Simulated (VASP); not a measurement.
The system is TlBr.

```
Tl Br
1.0
     3.94619    0.00000    0.00000
     0.00000    3.94619    0.00000
     0.00000    0.00000    3.94619
Tl Br
1 1
Direct
  0.00000 0.00000 0.00000
  0.50000 0.50000 0.50000
```

Base run:

| Property | Result |
| --- | --- |
| Program | VASP 6.6.1 |
| Functional | r2SCAN |
| Potentials or basis | VASP PAW PBE potentials, release 64 (Tl_d, Br) |
| Cutoff | 550 eV |
| k mesh | 4 × 4 × 4 |
| Occupations | gaussian, width 0.01 eV |
| Spin | no spin polarisation |

Its results: band gap on the k mesh 2.23 eV; pressure 1.1 GPa.

Question: After a change of settings the same cell gave: band gap on the k mesh 2.11 eV; pressure 4.4 GPa. Which change was it?
A. functional from r2SCAN to PBE; cutoff from 550 eV to 500 eV
B. functional from r2SCAN to HSE06; cutoff from 550 eV to 400 eV
C. functional from r2SCAN to PBE; cutoff from 550 eV to 500 eV; k mesh from 4 × 4 × 4 to 6 × 6 × 6
D. k mesh from 4 × 4 × 4 to 2 × 2 × 2

Answer: D.

Caveats: some runs use coarse meshes; the PAW data sets were made with another functional, which shifts forces and pressure a little; spin-orbit coupling is left out, which moves the levels of the heavy elements.

Run times: 6 timed runs behind this (inputs of 2 atoms) took 11 s to 15 min of wall time each (median 50 s), on one MPI rank of Intel Xeon 8259CL. Among them: PBE single point (2 runs), 18 to 34 s each; HSE06 single point, 15 min. The times give a sense of scale, and aren't a controlled comparison. The hosts were shared with other jobs, which can slow a run.
